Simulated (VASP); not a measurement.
# CrO2 (P-3m1) in VASP: single point with PBE+D3(BJ)

Aim: the single point of CrO2 with PBE+D3(BJ).

Program: VASP 6.6.1. These are calculated values, not measurements. Logs are shortened: lines on timing, memory, paths and dates and some standing lists are left out, and cuts for length are marked.

## 1. The cell of the first run

The typed cell holds 6 atoms: a = 2.610 Å, b = 2.610 Å, c = 9.952 Å, α = 90.00°, β = 90.00°, γ = 120.00°.

## 2. Single point, PBE+D3(BJ)

INCAR

```
PREC = Accurate
ENCUT = 700
EDIFF = 1E-6
ISMEAR = 0
SIGMA = 0.01
LREAL = F
LASPH = T
NELM = 120
ALGO = Normal
ISIF = 2
LWAVE = F
LCHARG = F
GGA = PE
IVDW = 12
NBANDS = 35
GGA_COMPAT = F
```

KPOINTS

```
Automatic mesh
0
Gamma
  18 18 4
```

POSCAR

```
CrO2
1.0
    2.6099056280      0.0000000000      0.0000000000
   -1.3049528140      2.2602445753      0.0000000000
    0.0000000000      0.0000000000      9.9521753118
Cr O
2 4
Direct
    0.6666666667      0.3333333333      0.2500876254
    0.3333333333      0.6666666667      0.7499123746
    0.3333333333      0.6666666667      0.3662143303
    0.6666666667      0.3333333333      0.8660375603
    0.3333333333      0.6666666667      0.1339624397
    0.6666666667      0.3333333333      0.6337856697
```

Potentials or basis: VASP PAW PBE potentials, release 64 (Cr_sv, O).

Run with:

```bash
> cat potpaw_PBE.64/Cr_sv/POTCAR potpaw_PBE.64/O/POTCAR > POTCAR
> mpirun -np 1 vasp_std > vasp.out
```

OUTCAR:

```text
PREC = Accurate
   ENCUT = 700
   EDIFF = 1E-6
   ISMEAR = 0
   LREAL = F
   LASPH = T
   NELM = 120
   ISIF = 2
   GGA = PE
   IVDW = 12
 IVDW          = 12

 ion  position               nearest neighbor table
   1  0.667  0.333  0.250-   5 1.90   5 1.90   5 1.90   3 1.90   3 1.90   3 1.90
   2  0.333  0.667  0.750-   4 1.90   4 1.90   4 1.90   6 1.90   6 1.90   6 1.90
   3  0.333  0.667  0.366-   1 1.90   1 1.90   1 1.90
   4  0.667  0.333  0.866-   2 1.90   2 1.90   2 1.90
   5  0.333  0.667  0.134-   1 1.90   1 1.90   1 1.90
   6  0.667  0.333  0.634-   2 1.90   2 1.90   2 1.90

  LATTYP: Found a hexagonal cell.
 ALAT       =     2.6099056280
 C/A-ratio  =     3.8132318675

  Lattice vectors:

 A1 = (   2.6099056280,   0.0000000000,   0.0000000000)
 A2 = (  -1.3049528140,   2.2602445753,   0.0000000000)
 A3 = (   0.0000000000,   0.0000000000,   9.9521753118)

Analysis of symmetry for initial positions (statically):
=====================================================================
 Subroutine PRICEL returns:
 Original cell was already a primitive cell.

 Routine SETGRP: Setting up the symmetry group for a
 hexagonal supercell.

 Subroutine GETGRP returns: Found 12 space group operations
 (whereof 12 operations were pure point group operations)
 out of a pool of 24 trial point group operations.

The static configuration has the point symmetry D_3d.

Analysis of symmetry for dynamics (positions and initial velocities):
=====================================================================
 Subroutine PRICEL returns:
 Original cell was already a primitive cell.

 Routine SETGRP: Setting up the symmetry group for a
 hexagonal supercell.

 Subroutine GETGRP returns: Found 12 space group operations
 (whereof 12 operations were pure point group operations)
 out of a pool of 24 trial point group operations.

The dynamic configuration has the point symmetry D_3d.

 Subroutine INISYM returns: Found 12 space group operations
 (whereof 12 operations are pure point group operations),
 and found     1 'primitive' translations

----------------------------------------------------------------------------------------

                                     Primitive cell

  volume of cell :      58.7081

  direct lattice vectors                    reciprocal lattice vectors
     2.609905628  0.000000000  0.000000000     0.383155617  0.221214998  0.000000000
    -1.304952814  2.260244575  0.000000000     0.000000000  0.442429997  0.000000000
     0.000000000  0.000000000  9.952175312     0.000000000  0.000000000  0.100480545

  length of vectors
     2.609905628  2.609905628  9.952175312     0.442429997  0.442429997  0.100480545

  position of ions in fractional coordinates (direct lattice)
     0.666666667  0.333333333  0.250087625
     0.333333333  0.666666667  0.749912375
     0.333333333  0.666666667  0.366214330
     0.666666667  0.333333333  0.866037560
     0.333333333  0.666666667  0.133962440
     0.666666667  0.333333333  0.633785670

  ion indices of the primitive-cell ions
   primitive index   ion index
                 1           1
                 2           2
                 3           3
                 4           4
                 5           5
                 6           6

----------------------------------------------------------------------------------------

 KPOINTS: Automatic mesh

Automatic generation of k-mesh.
 Grid dimensions read from file:
 generate k-points for:   18   18    4

 Generating k-lattice:

  Cartesian coordinates                     Fractional coordinates (reciprocal lattice)
     0.021286423  0.012289722  0.000000000     0.055555556  0.000000000  0.000000000
     0.000000000  0.024579444  0.000000000     0.000000000  0.055555556  0.000000000
     0.000000000  0.000000000  0.025120136     0.000000000  0.000000000  0.250000000

  Length of vectors
     0.024579444  0.024579444  0.025120136

  Shift w.r.t. Gamma in fractional coordinates (k-lattice)
     0.000000000  0.000000000  0.000000000

 Subroutine IBZKPT returns following result:
 ===========================================

 Found    138 irreducible k-points:

 Following reciprocal coordinates:
            Coordinates               Weight
  0.000000  0.000000  0.000000      1.000000
  0.055556  0.000000  0.000000      6.000000
  0.111111  0.000000  0.000000      6.000000
  0.166667  0.000000  0.000000      6.000000
  0.222222  0.000000  0.000000      6.000000
  0.277778  0.000000  0.000000      6.000000
[... 16 lines left out ...]
  0.333333  0.111111  0.000000     12.000000
  0.388889  0.111111  0.000000     12.000000
 [... further k-points ...]
   k-points           NKPTS =    138   k-points in BZ     NKDIM =    138   number of bands    NBANDS=     35
   number of dos      NEDOS =    301   number of ions     NIONS =      6
   total plane-waves  NPLWV =  51840
   dimension x,y,z NGX =    24 NGY =   24 NGZ =   90
   dimension x,y,z NGXF=    48 NGYF=   48 NGZF=  180
   ions per type =               2   4
   NGX,Y,Z   is equivalent  to a cutoff of  15.29, 15.29, 15.03 a.u.
   NGXF,Y,Z  is equivalent  to a cutoff of  30.58, 30.58, 30.07 a.u.
 SYSTEM =  unknown system
   PREC   = accura    normal or accurate (medium, high low for compatibility)
   ISTART =      0    job   : 0-new  1-cont  2-samecut
   ICHARG =      2    charge: 1-file 2-atom 10-const
   ISPIN  =      1    spin polarized calculation?
   LNONCOLLINEAR =      F non collinear calculations
   LSORBIT =      F    spin-orbit coupling
   LASPH  =      T    aspherical Exc in radial PAW
   ENCUT  =  700.0 eV  51.45 Ry    7.17 a.u.   5.63  5.63 21.47*2*pi/ulx,y,z
   NELM   =    120;   NELMIN=  2; NELMDL= -5     # of ELM steps
   EDIFF  = 0.1E-05   stopping-criterion for ELM
   LREAL  =      F    real-space projection
   EDIFFG = 0.1E-04   stopping-criterion for IOM
   NSW    =      0    number of steps for IOM
   IBRION =     -1    ionic relax: 0-MD 1-quasi-New 2-CG
   NFREE  =      0    steps in history (QN), initial steepest desc. (CG)
   ISIF   =      2    stress and relaxation
   ISYM   =      2    0-nonsym 1-usesym 2-fastsym
   POTIM  = 0.5000    time-step for ionic-motion
   TEBEG  =    0.0;   TEEND  =   0.0 temperature during run
   PSTRESS=    0.0 pullay stress
   NELECT =      52.0000    total number of electrons
   NUPDOWN=      -1.0000    fix difference up-down
   EMIN   =  10.00;   EMAX   =-10.00  energy-range for DOS
   EFERMI =   0.00;   METHOD = LEGACY
   ISMEAR =     0;   SIGMA  =   0.01  broadening in eV -4-tet -1-fermi 0-gaus
   EFERMI_NEDOS =   21; number of points for ismear=-14 and -15
   IALGO  =     38    algorithm
   IMIX   =      4    mixing-type and parameters
     AMIX     =   0.40;   BMIX     =  1.00
     AMIX_MAG =   1.60;   BMIX_MAG =  1.00
  volume/ion in A,a.u.               =       9.78        66.03
  Fermi-wavevector in a.u.,A,eV,Ry     =   1.572207  2.971041 33.631376  2.471836
  Thomas-Fermi vector in A             =   2.673676
   LORBIT       =      0    0 simple, 1 ext, 2 COOP (PROOUT), +10 PAW based schemes
   GGA     = PE    functional components
   LHFCALC =     F    Hartree Fock is set to
   AEXX    =    0.0000 exact exchange contribution
   IVDW    =    12    specifies the selected vdW correction
   LEPSILON=     F    determine dielectric tensor
   LRPA    =     F    only Hartree local field effects (RPA)
 non-spin polarized calculation
 Gauss-broadening in eV      SIGMA  =   0.01
  energy-cutoff  :      700.00
  volume of cell :       58.71
 maximum number of plane-waves:      2515
 NGX is ok and might be reduce to    24
   NGX = 11   NGY = 11   NGZ = 43

 number of electron      52.0000004 magnetization

 Free energy of the ion-electron system (eV)
  ---------------------------------------------------
  ext. energy  EPLUGINS =         0.00000000
  ---------------------------------------------------
  free energy    TOTEN  =       -49.59833821 eV

  energy without entropy =      -49.59833821  energy(sigma->0) =      -49.59833821

 E-fermi :   6.7097     XC(G=0): -11.5469

 val. band max:        6.6445225932   @ k =   0.0000   0.0000   0.0000
 cond. band min:       6.8017454114   @ k =   0.3333   0.3333   0.2500
 fundamental gap:      0.1572228182
 Fermi energy:         6.7097456987

 k-point     1 :       0.0000    0.0000    0.0000
  band No.  band energies     occupation
      1     -66.6562      2.00000
      2     -66.6562      2.00000
      3     -37.9313      2.00000
      4     -37.9312      2.00000
      5     -37.7125      2.00000
      6     -37.7125      2.00000
[... 27 lines left out ...]
     34       8.1018      0.00000
     35      12.9172      0.00000

 k-point     2 :       0.0556    0.0000    0.0000
  band No.  band energies     occupation
      1     -66.6532      2.00000
      2     -66.6532      2.00000
      3     -37.9272      2.00000
      4     -37.9270      2.00000
      5     -37.7321      2.00000
      6     -37.7321      2.00000
[... 27 lines left out ...]
     34       8.1659      0.00000
     35      13.1012      0.00000

 k-point     3 :       0.1111    0.0000    0.0000
  band No.  band energies     occupation
      1     -66.6444      2.00000
      2     -66.6444      2.00000
      3     -37.9154      2.00000
      4     -37.9152      2.00000
      5     -37.7884      2.00000
      6     -37.7884      2.00000
[... 27 lines left out ...]
     34       8.3394      0.00000
     35      13.6032      0.00000
[... 723 lines left out ...]
 k-point    23 :       0.3333    0.1111    0.0000
  band No.  band energies     occupation
      1     -66.5626      2.00000
      2     -66.5626      2.00000
      3     -38.2575      2.00000
      4     -38.2575      2.00000
      5     -37.8761      2.00000
      6     -37.8761      2.00000
[... 27 lines left out ...]
     34       9.5739      0.00000
     35      17.2184      0.00000

 k-point    24 :       0.3889    0.1111    0.0000
  band No.  band energies     occupation
      1     -66.5542      2.00000
      2     -66.5542      2.00000
      3     -38.3035      2.00000
      4     -38.3035      2.00000
      5     -37.8915      2.00000
      6     -37.8915      2.00000
[... 27 lines left out ...]
     34       9.6231      0.00000
     35      17.3620      0.00000

 [... further k-points ...]

------------------------ aborting loop because EDIFF is reached ----------------------------------------

 Edisp (eV)   -1.06821

 E8    (eV) :    -0.3787

  FORCE on cell =-STRESS in cart. coord.  units (eV):
  Direction    XX          YY          ZZ          XY          YZ          ZX
  --------------------------------------------------------------------------------------
  -------------------------------------------------------------------------------------
  Total      -0.11413    -0.11413    -0.11944     0.00000     0.00000     0.00000
  in kB      -3.11455    -3.11455    -3.25945     0.00000     0.00000     0.00000
  external pressure =       -3.16 kB  Pullay stress =        0.00 kB

 VOLUME and BASIS-vectors are now :
 -----------------------------------------------------------------------------
  energy-cutoff  :      700.00
  volume of cell :       58.71
      direct lattice vectors                 reciprocal lattice vectors
     2.609905628  0.000000000  0.000000000     0.383155617  0.221214998  0.000000000
    -1.304952814  2.260244575  0.000000000     0.000000000  0.442429997  0.000000000
     0.000000000  0.000000000  9.952175312     0.000000000  0.000000000  0.100480545

 POSITION                                       TOTAL-FORCE (eV/Angst)
 -----------------------------------------------------------------------------------
      1.30495      0.75341      2.48892         0.000000     -0.000000      0.000176
     -0.00000      1.50683      7.46326        -0.000000      0.000000     -0.000176
     -0.00000      1.50683      3.64463         0.000000     -0.000000      0.010729
      1.30495      0.75341      8.61896        -0.000000     -0.000000      0.012287
     -0.00000      1.50683      1.33322        -0.000000      0.000000     -0.012287
      1.30495      0.75341      6.30755        -0.000000      0.000000     -0.010729
 -----------------------------------------------------------------------------------
    total drift:                                0.000000      0.000000      0.000000

  FREE ENERGIE OF THE ION-ELECTRON SYSTEM (eV)
  ---------------------------------------------------
  free  energy   TOTEN  =       -50.6665454425 eV

  energy  without entropy=      -50.6665454425  energy(sigma->0) =      -50.66654544
```

Wall time 5.4 min (1 thread of Intel Xeon Platinum 8488C (Sapphire Rapids), shared host); peak memory 0.47 GiB.

What came out:

```
Free energy                : -50.6665 eV
Pressure                   : -0.3 GPa
Largest force              : 0.012 eV/Å
Band gap on the k mesh     : 0.16 eV (least direct gap 1.37 eV)
Dispersion energy per atom : -0.178 eV
```

Forces in eV/Å, atoms in the order of the input:
```
Cr   0.000  0.000  0.000
Cr   0.000  0.000  0.000
O    0.000  0.000  0.011
O    0.000  0.000  0.012
O    0.000  0.000 -0.012
O    0.000  0.000 -0.011
```

Caveat: the run has no spin polarisation. A k mesh can miss the band edges.
